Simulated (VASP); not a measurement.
## GaP (e600): relaxation of the atoms with PBEsol

The system is GaP (e600).

```
CELL_PARAMETERS angstrom
-0.01442 2.70666 2.73110
2.70666 -0.01442 2.73110
2.69224 2.69224 0.00000
ATOMIC_POSITIONS crystal
Ga 0.99923 0.99923 0.00077
P 0.25077 0.25077 0.24923
```

This cell differs from its parent crystal: strained cell.

```yaml
Program: VASP 6.6.1
Task: relaxation of the atoms
Functional: PBEsol
Potentials_or_basis: VASP PAW PBE potentials, release 64 (Ga_d, P)
Cutoff: 450 eV
k_mesh: 8 × 8 × 8
Occupations: gaussian, width 0.02 eV
Spin: no spin polarisation
Dipole_correction: no
Further_INCAR_settings: ALGO = Normal; EDIFF = 1e-07; IBRION = 2; EDIFFG = -0.002; NSW = 60
```

The energy gained by relaxing is 0.0 meV/atom. The ionic steps are 2. The pressure after relaxing is 0.3 GPa and the band gap on the k mesh is 1.41 eV, indirect (least direct gap 1.78 eV).

Stress tensor (GPa, compression positive):
```
 0.51  0.73  0.00
 0.73  0.51  0.00
 0.00  0.00 -0.18
```

Final structure:
```
Ga P
1.0
    -0.01442    2.70666    2.73110
     2.70666   -0.01442    2.73110
     2.69224    2.69224    0.00000
Ga P
1 1
Direct
  0.99925 0.99925 0.00075
  0.25075 0.25075 0.24925
```

Levels at points of the mesh, in eV from the valence-band top:
```csv
k point,band 5,band 6,band 7,band 8,band 9,band 10,band 11,band 12,band 13
"(0.00, 0.00, 0.00)",-14.52,-12.67,-0.10,-0.09,0.00,1.78,3.69,3.78,3.82
"(0.50, 0.00, 0.00)",-14.51,-10.57,-6.84,-1.24,-1.12,1.61,4.57,4.67,8.08
"(0.50, 0.50, 0.00)",-14.50,-9.65,-6.96,-2.84,-2.71,1.44,1.73,10.56,10.60
"(0.00, 0.00, 0.50)",-14.51,-10.52,-6.81,-1.25,-1.21,1.50,4.54,4.58,8.02
"(0.50, 0.00, 0.50)",-14.50,-9.60,-6.90,-2.84,-2.83,1.41,1.61,10.55,10.56
```

It took 120 s on 1 thread of Intel Xeon 8259CL, on a shared host, peak memory 0.18 GiB.

Caveat: the cell differs from its parent crystal (strained cell); the PAW data sets were made with another functional, which shifts forces and pressure a little. A k mesh can miss the band edges.
